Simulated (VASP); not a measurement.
# Rb (Fd-3m) in VASP: single point with PBE

Aim: the single point of Rb with PBE.

All numbers are computed with VASP 6.6.1; they aren't measurements. Logs are shortened: lines on timing, memory, paths and dates and some standing lists are left out, and cuts for length are marked.

**1. The cell of the first run**

The structure is cubic, space group Fd-3m (No. 227). Conventional cell: a = 10.427 Å, b = 10.427 Å, c = 10.427 Å, α = 90.00°, β = 90.00°, γ = 90.00°.

This isn't the form of Rb at room conditions, which is bcc.

**2. Single point, PBE**

Input file INCAR:

```
  ALGO = Normal
  EDIFF = 1E-7
  ENCUT = 520
  GGA = PE
  ISIF = 2
  ISMEAR = -1
  LASPH = True
  LCHARG = False
  LREAL = False
  LWAVE = False
  NBANDS = 16
  NELM = 80
  PREC = Accurate
  SIGMA = 0.13605693000000002
```

Input file KPOINTS:

```
k-points
0
Gamma
  8 8 8
```

Input file POSCAR:

```
Rb
1.0
    0.0000000000      5.2135617399      5.2135617399
    5.2135617399      0.0000000000      5.2135617399
    5.2135617399      5.2135617399      0.0000000000
Rb
2
Direct
    0.0000000000      0.0000000000      0.0000000000
    0.2500000000      0.2500000000      0.2500000000
```

Potentials or basis: VASP PAW PBE potentials, release 64 (Rb_sv).

On the command line:

```
$ cat potpaw_PBE.64/Rb_sv/POTCAR > POTCAR
$ mpirun -np 1 vasp_std > vasp.out
```

OUTCAR:

```text
EDIFF = 1E-7
   ENCUT = 520
   GGA = PE
   ISIF = 2
   ISMEAR = -1
   LASPH = True
   LREAL = False
   NELM = 80
   PREC = Accurate

 ion  position               nearest neighbor table
   1  0.000  0.000  0.000-   2 4.52   2 4.52   2 4.52   2 4.52
   2  0.250  0.250  0.250-   1 4.52   1 4.52   1 4.52   1 4.52

  LATTYP: Found a face centered cubic cell.
 ALAT       =    10.4271234798

  Lattice vectors:

 A1 = (   0.0000000000,   5.2135617399,   5.2135617399)
 A2 = (   5.2135617399,   0.0000000000,   5.2135617399)
 A3 = (   5.2135617399,   5.2135617399,   0.0000000000)

Analysis of symmetry for initial positions (statically):
=====================================================================
 Subroutine PRICEL returns:
 Original cell was already a primitive cell.

 Routine SETGRP: Setting up the symmetry group for a
 face centered cubic supercell.

 Subroutine GETGRP returns: Found 48 space group operations
 (whereof 24 operations were pure point group operations)
 out of a pool of 48 trial point group operations.

The static configuration has the point symmetry T_d .
 The point group associated with its full space group is O_h .

Analysis of symmetry for dynamics (positions and initial velocities):
=====================================================================
 Subroutine PRICEL returns:
 Original cell was already a primitive cell.

 Routine SETGRP: Setting up the symmetry group for a
 face centered cubic supercell.

 Subroutine GETGRP returns: Found 48 space group operations
 (whereof 24 operations were pure point group operations)
 out of a pool of 48 trial point group operations.

The dynamic configuration has the point symmetry T_d .
 The point group associated with its full space group is O_h .

 Subroutine INISYM returns: Found 48 space group operations
 (whereof 24 operations are pure point group operations),
 and found     1 'primitive' translations

----------------------------------------------------------------------------------------

                                     Primitive cell

  volume of cell :     283.4220

  direct lattice vectors                    reciprocal lattice vectors
     0.000000000  5.213561740  5.213561740    -0.095903727  0.095903727  0.095903727
     5.213561740  0.000000000  5.213561740     0.095903727 -0.095903727  0.095903727
     5.213561740  5.213561740  0.000000000     0.095903727  0.095903727 -0.095903727

  length of vectors
     7.373089721  7.373089721  7.373089721     0.166110127  0.166110127  0.166110127

  position of ions in fractional coordinates (direct lattice)
     0.000000000  0.000000000  0.000000000
     0.250000000  0.250000000  0.250000000

  ion indices of the primitive-cell ions
   primitive index   ion index
                 1           1
                 2           2

----------------------------------------------------------------------------------------

 KPOINTS: k-points

Automatic generation of k-mesh.
 Grid dimensions read from file:
 generate k-points for:    8    8    8

 Generating k-lattice:

  Cartesian coordinates                     Fractional coordinates (reciprocal lattice)
    -0.011987966  0.011987966  0.011987966     0.125000000  0.000000000  0.000000000
     0.011987966 -0.011987966  0.011987966     0.000000000  0.125000000  0.000000000
     0.011987966  0.011987966 -0.011987966     0.000000000  0.000000000  0.125000000

  Length of vectors
     0.020763766  0.020763766  0.020763766

  Shift w.r.t. Gamma in fractional coordinates (k-lattice)
     0.000000000  0.000000000  0.000000000

 Subroutine IBZKPT returns following result:
 ===========================================

 Found     29 irreducible k-points:

 Following reciprocal coordinates:
            Coordinates               Weight
  0.000000  0.000000  0.000000      1.000000
  0.125000  0.000000  0.000000      8.000000
  0.250000  0.000000  0.000000      8.000000
  0.375000  0.000000  0.000000      8.000000
  0.500000  0.000000  0.000000      4.000000
  0.125000  0.125000  0.000000      6.000000
[... 16 lines left out ...]
  0.500000  0.250000  0.125000     48.000000
 -0.375000  0.250000  0.125000     24.000000
 [... further k-points ...]
   k-points           NKPTS =     29   k-points in BZ     NKDIM =     29   number of bands    NBANDS=     16
   number of dos      NEDOS =    301   number of ions     NIONS =      2
   total plane-waves  NPLWV = 175616
   dimension x,y,z NGX =    56 NGY =   56 NGZ =   56
   dimension x,y,z NGXF=   112 NGYF=  112 NGZF=  112
   ions per type =               2
   NGX,Y,Z   is equivalent  to a cutoff of  12.63, 12.63, 12.63 a.u.
   NGXF,Y,Z  is equivalent  to a cutoff of  25.25, 25.25, 25.25 a.u.
 SYSTEM =  unknown system
   PREC   = accura    normal or accurate (medium, high low for compatibility)
   ISTART =      0    job   : 0-new  1-cont  2-samecut
   ICHARG =      2    charge: 1-file 2-atom 10-const
   ISPIN  =      1    spin polarized calculation?
   LNONCOLLINEAR =      F non collinear calculations
   LSORBIT =      F    spin-orbit coupling
   LASPH  =      T    aspherical Exc in radial PAW
   ENCUT  =  520.0 eV  38.22 Ry    6.18 a.u.  13.71 13.71 13.71*2*pi/ulx,y,z
   NELM   =     80;   NELMIN=  2; NELMDL= -5     # of ELM steps
   EDIFF  = 0.1E-06   stopping-criterion for ELM
   LREAL  =      F    real-space projection
   EDIFFG = 0.1E-05   stopping-criterion for IOM
   NSW    =      0    number of steps for IOM
   IBRION =     -1    ionic relax: 0-MD 1-quasi-New 2-CG
   NFREE  =      0    steps in history (QN), initial steepest desc. (CG)
   ISIF   =      2    stress and relaxation
   ISYM   =      2    0-nonsym 1-usesym 2-fastsym
   POTIM  = 0.5000    time-step for ionic-motion
   TEBEG  =    0.0;   TEEND  =   0.0 temperature during run
   PSTRESS=    0.0 pullay stress
   NELECT =      18.0000    total number of electrons
   NUPDOWN=      -1.0000    fix difference up-down
   EMIN   =  10.00;   EMAX   =-10.00  energy-range for DOS
   EFERMI =   0.00;   METHOD = LEGACY
   ISMEAR =    -1;   SIGMA  =   0.14  broadening in eV -4-tet -1-fermi 0-gaus
   EFERMI_NEDOS =   21; number of points for ismear=-14 and -15
   IALGO  =     38    algorithm
   IMIX   =      4    mixing-type and parameters
     AMIX     =   0.40;   BMIX     =  1.00
     AMIX_MAG =   1.60;   BMIX_MAG =  1.00
  volume/ion in A,a.u.               =     141.71       956.31
  Fermi-wavevector in a.u.,A,eV,Ry     =   0.653162  1.234298  5.804532  0.426621
  Thomas-Fermi vector in A             =   1.723314
   LORBIT       =      0    0 simple, 1 ext, 2 COOP (PROOUT), +10 PAW based schemes
   GGA     = PE    functional components
   LHFCALC =     F    Hartree Fock is set to
   AEXX    =    0.0000 exact exchange contribution
   IVDW    =     0    specifies the selected vdW correction
   LEPSILON=     F    determine dielectric tensor
   LRPA    =     F    only Hartree local field effects (RPA)
 non-spin polarized calculation
  energy-cutoff  :      520.00
  volume of cell :      283.42
 maximum number of plane-waves:      7652
   NGX = 27   NGY = 27   NGZ = 27

 number of electron      18.0000000 magnetization

 Free energy of the ion-electron system (eV)
  ---------------------------------------------------
  ext. energy  EPLUGINS =         0.00000000
  ---------------------------------------------------
  free energy    TOTEN  =        -1.40077790 eV

  energy without entropy =       -1.29409579  energy(sigma->0) =       -1.34743684

 E-fermi :  -0.7463     XC(G=0):  -4.4051

 val. band max:       -0.7846355646   @ k =  -0.3750   0.3750   0.0000
 cond. band min:      -0.7258663154   @ k =   0.5000   0.0000   0.0000
 fundamental gap:      0.0587692492
 Fermi energy:        -0.7463059561

 k-point     1 :       0.0000    0.0000    0.0000
  band No.  band energies     occupation
      1     -30.0597      2.00000
      2     -30.0481      2.00000
      3     -14.1723      2.00000
      4     -14.1723      2.00000
      5     -14.1723      2.00000
      6     -14.0984      2.00000
[... 8 lines left out ...]
     15       1.5863      0.00000
     16       1.5863      0.00000

 k-point     2 :       0.1250    0.0000    0.0000
  band No.  band energies     occupation
      1     -30.0594      2.00000
      2     -30.0484      2.00000
      3     -14.1735      2.00000
      4     -14.1735      2.00000
      5     -14.1719      2.00000
      6     -14.0990      2.00000
[... 8 lines left out ...]
     15       1.5096      0.00000
     16       1.6634      0.00000

 k-point     3 :       0.2500    0.0000    0.0000
  band No.  band energies     occupation
      1     -30.0585      2.00000
      2     -30.0493      2.00000
      3     -14.1762      2.00000
      4     -14.1762      2.00000
      5     -14.1709      2.00000
      6     -14.1005      2.00000
[... 8 lines left out ...]
     15       1.5024      0.00000
     16       1.8312      0.00000

 k-point     4 :       0.3750    0.0000    0.0000
  band No.  band energies     occupation
      1     -30.0574      2.00000
      2     -30.0504      2.00000
      3     -14.1787      2.00000
      4     -14.1787      2.00000
      5     -14.1700      2.00000
      6     -14.1020      2.00000
[... 8 lines left out ...]
     15       1.4896      0.00000
     16       2.0224      0.00000
[... 324 lines left out ...]
 k-point    22 :       0.3750    0.2500    0.1250
  band No.  band energies     occupation
      1     -30.0577      2.00000
      2     -30.0501      2.00000
      3     -14.1822      2.00000
      4     -14.1793      2.00000
      5     -14.1626      2.00000
      6     -14.1090      2.00000
[... 8 lines left out ...]
     15       1.6480      0.00000
     16       1.9466      0.00000

 k-point    23 :       0.5000    0.2500    0.1250
  band No.  band energies     occupation
      1     -30.0566      2.00000
      2     -30.0512      2.00000
      3     -14.1854      2.00000
      4     -14.1816      2.00000
      5     -14.1581      2.00000
      6     -14.1138      2.00000
[... 8 lines left out ...]
     15       1.6636      0.00000
     16       2.0199      0.00000

 k-point    24 :      -0.3750    0.2500    0.1250
  band No.  band energies     occupation
      1     -30.0559      2.00000
      2     -30.0518      2.00000
      3     -14.1866      2.00000
      4     -14.1826      2.00000
      5     -14.1559      2.00000
      6     -14.1160      2.00000
[... 8 lines left out ...]
     15       1.7926      0.00000
     16       2.0820      0.00000

 [... further k-points ...]

------------------------ aborting loop because EDIFF is reached ----------------------------------------

  FORCE on cell =-STRESS in cart. coord.  units (eV):
  Direction    XX          YY          ZZ          XY          YZ          ZX
  --------------------------------------------------------------------------------------
  -------------------------------------------------------------------------------------
  Total       -0.0071137     -0.0071137     -0.0071137      0.0000000      0.0000000     -0.0000000
  in kB       -0.0402136     -0.0402136     -0.0402136      0.0000000      0.0000000     -0.0000000
  external PRESSURE =      -0.0402136 kB  Pullay stress =       0.0000000 kB

 VOLUME and BASIS-vectors are now :
 -----------------------------------------------------------------------------
  energy-cutoff  :      520.00
  volume of cell :      283.42
      direct lattice vectors                 reciprocal lattice vectors
     0.000000000  5.213561740  5.213561740    -0.095903727  0.095903727  0.095903727
     5.213561740  0.000000000  5.213561740     0.095903727 -0.095903727  0.095903727
     5.213561740  5.213561740  0.000000000     0.095903727  0.095903727 -0.095903727

 POSITION                                       TOTAL-FORCE (eV/Angst)
 -----------------------------------------------------------------------------------
      0.00000      0.00000      0.00000        -0.000000     -0.000000      0.000000
      2.60678      2.60678      2.60678         0.000000      0.000000     -0.000000
 -----------------------------------------------------------------------------------
    total drift:                                0.000000      0.000000      0.000000

  FREE ENERGIE OF THE ION-ELECTRON SYSTEM (eV)
  ---------------------------------------------------
  free  energy   TOTEN  =        -1.4007778975 eV

  energy  without entropy=       -1.2940957911  energy(sigma->0) =       -1.34743684
```

Run time: 1.8 min. Hardware: 1 thread of Intel Xeon 8481C, shared host; peak memory 0.47 GiB.

Results:

- Free energy: -1.4008 eV
- Pressure: 0.0 GPa
- Band gap on the k mesh: zero (bands 9 and 10 overlap by 0.15 eV)

The gap in the log of VASP goes by the Fermi energy; the results here count the filled bands.